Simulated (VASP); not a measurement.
# AlAs (F-43m) in VASP: further runs

The runs below take AlAs through single point, relaxation of cell and atoms, with r2SCAN+D4, revPBE+D3(BJ), PBE+D3(BJ).

All numbers are computed with VASP 6.6.1; they aren't measurements. Logs are shortened: lines on timing, memory, paths and dates and some standing lists are left out, and cuts for length are marked.

## 1. The cell of the first run

It takes space group F-43m (No. 216, cubic). Conventional cell: a = 5.661 Å, b = 5.661 Å, c = 5.661 Å, α = 90.00°, β = 90.00°, γ = 90.00°. Within 3.2 Å of Al (site symmetry -43m) lie 4 As at 2.45 Å. Within 3.2 Å of As (site symmetry -43m) lie 4 Al at 2.45 Å.

## 2. Single point, r2SCAN+D4

Input file POSCAR:

```
AlAs
1.0
    0.0000000000      2.8304000000      2.8304000000
    2.8304000000      0.0000000000      2.8304000000
    2.8304000000      2.8304000000      0.0000000000
Al As
1 1
Direct
    0.0000000000      0.0000000000      0.0000000000
    0.7500000000      0.7500000000      0.7500000000
```

Input file INCAR.step1:

```
ALGO = Normal ; EDIFF = 1E-5
ENCUT = 550 ; GGA = PE
GGA_COMPAT = False ; ISMEAR = 0
LASPH = True ; LCHARG = False
LREAL = False ; LWAVE = True
NBANDS = 11 ; NELM = 120
PREC = Accurate ; SIGMA = 0.01
```

Input file INCAR.step2:

```
ALGO = Normal ; EDIFF = 1E-6
ENCUT = 550 ; GGA_COMPAT = False
ISIF = 2 ; ISMEAR = 0
ISTART = 1 ; IVDW = 13
LASPH = True ; LCHARG = False
LMIXTAU = True ; LREAL = False
LWAVE = False ; METAGGA = R2SCAN
NBANDS = 11 ; NELM = 120
PREC = Accurate ; SIGMA = 0.01
VDW_A1 = 0.51559235 ; VDW_A2 = 5.77342911
VDW_S6 = 1.0 ; VDW_S8 = 0.6018749
```

Input file KPOINTS:

```
k-points
0
Gamma
  6 6 6
```

Potentials or basis: VASP PAW PBE potentials, release 64 (Al, As).

Started as:

```sh
$ cat potpaw_PBE.64/Al/POTCAR potpaw_PBE.64/As/POTCAR > POTCAR
$ cp INCAR.step1 INCAR
$ mpirun -np 1 vasp_std > vasp.out
$ cp INCAR.step2 INCAR
$ mpirun -np 1 vasp_std > vasp.out
```

OUTCAR:

```text
EDIFF = 1E-6
   ENCUT = 550
   ISIF = 2
   ISMEAR = 0
   ISTART = 1
   IVDW = 13
   LASPH = True
   LREAL = False
   METAGGA = R2SCAN
   NELM = 120
   PREC = Accurate

 ion  position               nearest neighbor table
   1  0.000  0.000  0.000-   2 2.45   2 2.45   2 2.45   2 2.45
   2  0.750  0.750  0.750-   1 2.45   1 2.45   1 2.45   1 2.45

  LATTYP: Found a face centered cubic cell.
 ALAT       =     5.6608000000

  Lattice vectors:

 A1 = (   0.0000000000,   2.8304000000,   2.8304000000)
 A2 = (   2.8304000000,   0.0000000000,   2.8304000000)
 A3 = (   2.8304000000,   2.8304000000,   0.0000000000)

Analysis of symmetry for initial positions (statically):
=====================================================================
 Subroutine PRICEL returns:
 Original cell was already a primitive cell.

 Routine SETGRP: Setting up the symmetry group for a
 face centered cubic supercell.

 Subroutine GETGRP returns: Found 24 space group operations
 (whereof 24 operations were pure point group operations)
 out of a pool of 48 trial point group operations.

The static configuration has the point symmetry T_d .

Analysis of symmetry for dynamics (positions and initial velocities):
=====================================================================
 Subroutine PRICEL returns:
 Original cell was already a primitive cell.

 Routine SETGRP: Setting up the symmetry group for a
 face centered cubic supercell.

 Subroutine GETGRP returns: Found 24 space group operations
 (whereof 24 operations were pure point group operations)
 out of a pool of 48 trial point group operations.

The dynamic configuration has the point symmetry T_d .

 Subroutine INISYM returns: Found 24 space group operations
 (whereof 24 operations are pure point group operations),
 and found     1 'primitive' translations

----------------------------------------------------------------------------------------

                                     Primitive cell

  volume of cell :      45.3496

  direct lattice vectors                    reciprocal lattice vectors
     0.000000000  2.830400000  2.830400000    -0.176653477  0.176653477  0.176653477
     2.830400000  0.000000000  2.830400000     0.176653477 -0.176653477  0.176653477
     2.830400000  2.830400000  0.000000000     0.176653477  0.176653477 -0.176653477

  length of vectors
     4.002790067  4.002790067  4.002790067     0.305972797  0.305972797  0.305972797

  position of ions in fractional coordinates (direct lattice)
     0.000000000  0.000000000  0.000000000
     0.750000000  0.750000000  0.750000000

[... 77 lines left out ...]
   PSTRESS=    0.0 pullay stress
   NELECT =       8.0000    total number of electrons
   NUPDOWN=      -1.0000    fix difference up-down
   EMIN   =  10.00;   EMAX   =-10.00  energy-range for DOS
   EFERMI =   0.00;   METHOD = LEGACY
   ISMEAR =     0;   SIGMA  =   0.01  broadening in eV -4-tet -1-fermi 0-gaus
   EFERMI_NEDOS =   21; number of points for ismear=-14 and -15
   IALGO  =     38    algorithm
   IMIX   =      4    mixing-type and parameters
     AMIX     =   0.40;   BMIX     =  1.00
     AMIX_MAG =   1.60;   BMIX_MAG =  1.00
  volume/ion in A,a.u.               =      22.67       153.02
  Fermi-wavevector in a.u.,A,eV,Ry     =   0.918150  1.735052 11.469706  0.843000
  Thomas-Fermi vector in A             =   2.043199
   LORBIT       =      0    0 simple, 1 ext, 2 COOP (PROOUT), +10 PAW based schemes
   METAGGA = R2SCAN    functional components
   LHFCALC =     F    Hartree Fock is set to
   AEXX    =    0.0000 exact exchange contribution
   IVDW    =    13    specifies the selected vdW correction
   LEPSILON=     F    determine dielectric tensor
   LRPA    =     F    only Hartree local field effects (RPA)
 non-spin polarized calculation
 Gauss-broadening in eV      SIGMA  =   0.01
  energy-cutoff  :      550.00
  volume of cell :       45.35
 maximum number of plane-waves:      1363
 NGX is ok and might be reduce to    32

 number of electron       8.0000001 magnetization

 Free energy of the ion-electron system (eV)
  ---------------------------------------------------
  ext. energy  EPLUGINS =         0.00000000
  ---------------------------------------------------
  free energy    TOTEN  =       -22.68624604 eV

  energy without entropy =      -22.68624604  energy(sigma->0) =      -22.68624604

 E-fermi :   3.7326     XC(G=0):  -9.4469

 val. band max:        3.6690446394   @ k =   0.0000   0.0000   0.0000
 cond. band min:       5.4582203691   @ k =   0.5000   0.5000   0.0000
 fundamental gap:      1.7891757297
 Fermi energy:         3.7325904924

 k-point     1 :       0.0000    0.0000    0.0000
  band No.  band energies     occupation
      1      -8.6498      2.00000
      2       3.6690      2.00000
      3       3.6690      2.00000
      4       3.6690      2.00000
      5       6.3769      0.00000
      6       8.3782      0.00000
      7       8.3782      0.00000
      8       8.3782      0.00000
      9      13.1878      0.00000
     10      13.1878      0.00000
     11      13.4111      0.00000
[... 197 lines left out ...]
 k-point    16 :      -0.3333    0.5000    0.1667
  band No.  band energies     occupation
      1      -6.5599      2.00000
      2      -1.6189      2.00000
      3       0.6545      2.00000
      4       0.9250      2.00000
      5       7.2263      0.00000
      6       8.2289      0.00000
      7      11.4176      0.00000
      8      12.1054      0.00000
      9      15.0961      0.00000
     10      16.6967      0.00000
     11      17.1445      0.00000

------------------------ aborting loop because EDIFF is reached ----------------------------------------

  DFT-D4 for vdW energy calculation

  Edisp (eV):   -0.23553

  FORCE on cell =-STRESS in cart. coord.  units (eV):
  Direction    XX          YY          ZZ          XY          YZ          ZX
  --------------------------------------------------------------------------------------
  -------------------------------------------------------------------------------------
  Total      -0.02160    -0.02160    -0.02160     0.00000     0.00000     0.00000
  in kB      -0.76300    -0.76300    -0.76300     0.00000     0.00000     0.00000
  external pressure =       -0.76 kB  Pullay stress =        0.00 kB

 VOLUME and BASIS-vectors are now :
 -----------------------------------------------------------------------------
  energy-cutoff  :      550.00
  volume of cell :       45.35
      direct lattice vectors                 reciprocal lattice vectors
     0.000000000  2.830400000  2.830400000    -0.176653477  0.176653477  0.176653477
     2.830400000  0.000000000  2.830400000     0.176653477 -0.176653477  0.176653477
     2.830400000  2.830400000  0.000000000     0.176653477  0.176653477 -0.176653477

 POSITION                                       TOTAL-FORCE (eV/Angst)
 -----------------------------------------------------------------------------------
      0.00000      0.00000      0.00000         0.000000      0.000000      0.000000
      4.24560      4.24560      4.24560        -0.000000     -0.000000     -0.000000
 -----------------------------------------------------------------------------------
    total drift:                               -0.000000     -0.000000     -0.000000

  FREE ENERGIE OF THE ION-ELECTRON SYSTEM (eV)
  ---------------------------------------------------
  free  energy   TOTEN  =       -22.9217722560 eV

  energy  without entropy=      -22.9217722560  energy(sigma->0) =      -22.92177226
```

OSZICAR.step1:

```text
N       E                     dE             d eps       ncg     rms          rms(c)
DAV:   1     0.127091479656E+02    0.12709E+02   -0.30577E+03   352   0.574E+02
DAV:   2    -0.862196530268E+01   -0.21331E+02   -0.19954E+02   427   0.844E+01
DAV:   3    -0.958184409484E+01   -0.95988E+00   -0.95819E+00   445   0.183E+01
DAV:   4    -0.958870005770E+01   -0.68560E-02   -0.68556E-02   400   0.181E+00
DAV:   5    -0.958882813576E+01   -0.12808E-03   -0.12808E-03   421   0.245E-01    0.323E+00
DAV:   6    -0.939613478007E+01    0.19269E+00   -0.33633E-01   385   0.211E+00    0.188E+00
DAV:   7    -0.936204943060E+01    0.34085E-01   -0.17094E-01   403   0.163E+00    0.682E-01
DAV:   8    -0.936268921852E+01   -0.63979E-03   -0.11361E-02   391   0.503E-01    0.109E-01
DAV:   9    -0.936280631894E+01   -0.11710E-03   -0.40921E-04   424   0.116E-01    0.615E-02
DAV:  10    -0.936294028895E+01   -0.13397E-03   -0.17921E-04   381   0.716E-02    0.690E-03
DAV:  11    -0.936294403214E+01   -0.37432E-05   -0.20003E-05   420   0.193E-02
   1 F= -.93629440E+01 E0= -.93629440E+01  d E =-.745176E-48
```

It took 85 s on 1 thread of Intel Xeon 8259CL, shared host; peak memory 0.18 GiB.

Results:

- Free energy: -22.9218 eV
- Pressure: -0.1 GPa
- Band gap on the k mesh: 1.79 eV (least direct gap 2.71 eV)
- Dispersion energy per atom: -0.118 eV

Caveat: the PAW data sets were made with another functional, which shifts forces and pressure a little.

## 3. Relaxation of cell and atoms, revPBE+D3(BJ)

Input file INCAR:

```
PREC     = Accurate       # precision mode
ENCUT    = 500            # plane-wave cutoff, eV
EDIFF    = 1E-7           # SCF threshold, eV
ISMEAR   = 0              # smearing method
SIGMA    = 0.01           # smearing width, eV
LREAL    = F              # projectors in reciprocal space
LASPH    = T              # aspherical terms in the spheres
NELM     = 120            # most SCF steps
ALGO     = Normal         # electronic algorithm
ISIF     = 3              # what is computed and relaxed
LWAVE    = F              # write WAVECAR
LCHARG   = F              # write CHGCAR
GGA      = RE             # functional
IVDW     = 12             # dispersion correction
IBRION   = 2              # ionic algorithm
NSW      = 100            # ionic steps
EDIFFG   = -0.01          # ionic threshold
GGA_COMPAT= F            
NELMIN   = 4
```

Input file KPOINTS:

```
regular mesh
0
Gamma
  6 6 6
```

POSCAR is that of step 2.

Potentials or basis: VASP PAW PBE potentials, release 64 (Al, As).

Started as:

```sh
$ cat potpaw_PBE.64/Al/POTCAR potpaw_PBE.64/As/POTCAR > POTCAR
$ mpirun -np 1 vasp_std > vasp.out
```

Wall time 36 s (1 thread of Intel Xeon 8259CL, shared host); peak memory 0.17 GiB.

It converged, with:

- Free energy: -10.0932 eV
- Relaxed volume: 22.40 Å³/atom
- Relaxed cell: a = 3.987 Å, b = 3.987 Å, c = 3.987 Å, α = 60.00°, β = 60.00°, γ = 60.00°
- Space group after relaxing (to 0.1 Å): F-43m (No. 216)
- Energy gained by relaxing: 0.8 meV/atom
- Ionic steps: 3
- Pressure after relaxing: 0.0 GPa
- Band gap on the k mesh: 1.47 eV (least direct gap 2.26 eV)
- Dispersion energy per atom: -0.620 eV

The path:
| step | energy change (eV) | largest force (eV/Å) | pressure (GPa) | volume (Å³) |
| --- | --- | --- | --- | --- |
| 1 | 0.0000 | 0.0000 | -0.90 | 45.35 |
| 2 | -0.0011 | 0.0000 | 0.50 | 44.52 |
| 3 | -0.0015 | 0.0000 | 0.01 | 44.80 |

Final structure:
```xyz
2
Lattice="0.0000 2.8190 2.8190 2.8190 0.0000 2.8190 2.8190 2.8190 0.0000" Properties=species:S:1:pos:R:3 pbc="T T T"
Al    0.0000    0.0000    0.0000
As    4.2285    4.2285    4.2285
```

Levels at points of the mesh, in eV from the valence-band top:
```csv
k point,band 1,band 2,band 3,band 4,band 5,band 6,band 7,band 8
"(0.00, 0.00, 0.00)",-11.91,0.00,0.00,0.00,2.26,4.33,4.33,4.33
"(0.50, 0.00, 0.00)",-10.46,-5.60,-0.83,-0.83,2.26,4.71,4.71,7.86
"(0.50, 0.50, 0.00)",-9.89,-5.45,-2.20,-2.20,1.47,2.35,10.48,10.48
```

Caveat: the PAW data sets were made with another functional, which shifts forces and pressure a little. A k mesh can miss the band edges.

## 4. Relaxation of cell and atoms, PBE+D3(BJ)

Input file INCAR:

```
ALGO = Normal
EDIFF = 1E-7
EDIFFG = -0.01
ENCUT = 500
GGA = PE
GGA_COMPAT = F
IBRION = 2
ISIF = 3
ISMEAR = 0
IVDW = 12
LASPH = T
LCHARG = F
LREAL = F
LWAVE = F
NELM = 120
NELMIN = 4
NSW = 100
PREC = Accurate
SIGMA = 0.01
```

Input file KPOINTS:

```
k-points
0
Gamma
  6 6 6
```

POSCAR is that of step 3.

Started as:

```sh
$ cat potpaw_PBE.64/Al/POTCAR potpaw_PBE.64/As/POTCAR > POTCAR
$ mpirun -np 1 vasp_std > vasp.out
```

It took 31 s on 1 thread of Intel Xeon 8259CL, shared host; peak memory 0.18 GiB.

Results (log left out):

| Quantity | Value |
| --- | --- |
| Free energy | -9.9975 eV |
| Relaxed volume | 22.78 Å³/atom |
| Relaxed cell | a = 4.009 Å, b = 4.009 Å, c = 4.009 Å, α = 60.00°, β = 60.00°, γ = 60.00° |
| Space group after relaxing (to 0.1 Å) | F-43m (No. 216) |
| Energy gained by relaxing | 0.1 meV/atom |
| Ionic steps | 3 |
| Pressure after relaxing | 0.0 GPa |
| Band gap on the k mesh | 1.44 eV (least direct gap 2.02 eV) |
| Dispersion energy per atom | -0.316 eV |

The path:
```
step  energy change (eV)  largest force (eV/Å)  pressure (GPa)  volume (Å³)
   1              0.0000                0.0000            0.35        45.35
   2             -0.0002                0.0000           -0.18        45.68
   3             -0.0002                0.0000            0.01        45.56
```

Final structure:
```
Al As
1.0
     0.00000    2.83482    2.83482
     2.83482    0.00000    2.83482
     2.83482    2.83482    0.00000
Al As
1 1
Direct
  0.00000 0.00000 0.00000
  0.75000 0.75000 0.75000
```

Levels at points of the mesh, in eV from the valence-band top:
| k point | band 1 | band 2 | band 3 | band 4 | band 5 | band 6 | band 7 | band 8 |
| --- | --- | --- | --- | --- | --- | --- | --- | --- |
| (0.00, 0.00, 0.00) | -11.84 | 0.00 | 0.00 | 0.00 | 2.02 | 4.28 | 4.28 | 4.28 |
| (0.50, 0.00, 0.00) | -10.43 | -5.55 | -0.82 | -0.82 | 2.12 | 4.67 | 4.67 | 7.74 |
| (0.50, 0.50, 0.00) | -9.88 | -5.42 | -2.17 | -2.17 | 1.44 | 2.29 | 10.30 | 10.30 |

A k mesh can miss the band edges. Zero-point motion and thermal expansion aren't in these numbers.

## 5. Relaxation of cell and atoms, r2SCAN+D4

POSCAR is that of step 4.

Input file INCAR.step1:

```
SYSTEM = AlAs
PREC = Accurate
ENCUT = 550
ISMEAR = 0
SIGMA = 0.01
LREAL = .False.
LASPH = .True.
NELM = 120
GGA = PE
ALGO = Normal
EDIFF = 1E-5
LWAVE = .True.
LCHARG = .False.
GGA_COMPAT = .False.
IBRION = 2
ISIF = 3
EDIFFG = -0.005
NELMIN = 4
NSW = 100
```

Input file INCAR.step2:

```
SYSTEM = AlAs
PREC = Accurate
ENCUT = 550
EDIFF = 1E-7
ISMEAR = 0
SIGMA = 0.01
LREAL = .False.
LASPH = .True.
NELM = 120
ALGO = Normal
ISIF = 3
LWAVE = .False.
LCHARG = .False.
METAGGA = R2SCAN
LMIXTAU = .True.
IVDW = 13
VDW_S6 = 1.0
VDW_S8 = 0.6018749
VDW_A1 = 0.51559235
VDW_A2 = 5.77342911
IBRION = 2
NSW = 100
EDIFFG = -0.01
ISTART = 1
GGA_COMPAT = .False.
NELMIN = 4
```

Input file KPOINTS:

```
regular mesh
0
Gamma
  6 6 6
  0 0 0
```

Started as:

```sh
$ cat potpaw_PBE.64/Al/POTCAR potpaw_PBE.64/As/POTCAR > POTCAR
$ cp INCAR.step1 INCAR
$ mpirun -np 1 vasp_std > vasp.out
$ cp INCAR.step2 INCAR
$ mpirun -np 1 vasp_std > vasp.out
```

Wall time 2.2 min (1 thread of Intel Xeon 8259CL, shared host); peak memory 0.19 GiB.

It converged, with:

- Free energy: -22.9218 eV
- Relaxed volume: 22.64 Å³/atom
- Relaxed cell: a = 4.001 Å, b = 4.001 Å, c = 4.001 Å, α = 60.00°, β = 60.00°, γ = 60.00°
- Space group after relaxing (to 0.1 Å): F-43m (No. 216)
- Energy gained by relaxing: 0.0 meV/atom
- Ionic steps: 2
- Pressure after relaxing: 0.0 GPa
- Band gap on the k mesh: 1.79 eV (least direct gap 2.72 eV)
- Dispersion energy per atom: -0.118 eV

Final structure:
```
Al As
1.0
     0.00000    2.82896    2.82896
     2.82896    0.00000    2.82896
     2.82896    2.82896    0.00000
Al As
1 1
Direct
  0.00000 0.00000 0.00000
  0.75000 0.75000 0.75000
```

Levels at points of the mesh, in eV from the valence-band top:
| k point | band 1 | band 2 | band 3 | band 4 | band 5 | band 6 | band 7 | band 8 |
| --- | --- | --- | --- | --- | --- | --- | --- | --- |
| (0.00, 0.00, 0.00) | -12.33 | 0.00 | 0.00 | 0.00 | 2.72 | 4.71 | 4.71 | 4.71 |
| (0.50, 0.00, 0.00) | -10.84 | -5.70 | -0.85 | -0.85 | 2.66 | 5.10 | 5.10 | 8.40 |
| (0.50, 0.50, 0.00) | -10.26 | -5.55 | -2.25 | -2.25 | 1.79 | 2.68 | 11.20 | 11.20 |

Caveat: the PAW data sets were made with another functional, which shifts forces and pressure a little.

## 6. Overview

```tsv
task	level	cell	cutoff (eV)	gap on the mesh (eV)	pressure (GPa)	relaxed volume (Å³/atom)
single point	r2SCAN+D4	as given	550	1.79	-0.1	-
relaxation of cell and atoms	revPBE+D3(BJ)	relaxed	500	1.47	0.0	22.40
relaxation of cell and atoms	PBE+D3(BJ)	relaxed	500	1.44	0.0	22.78
relaxation of cell and atoms	r2SCAN+D4	relaxed	550	1.79	0.0	22.64
```

Alike in all rows: potentials or basis VASP PAW PBE potentials, release 64 (Al, As); no spin polarisation; k mesh 6 × 6 × 6; smearing gaussian 0.01 eV.

Caveats: the PAW data sets were made with another functional, which shifts forces and pressure a little (at least some runs).

Total energies depend on the potentials used, so only differences within one code and one set of settings carry meaning.
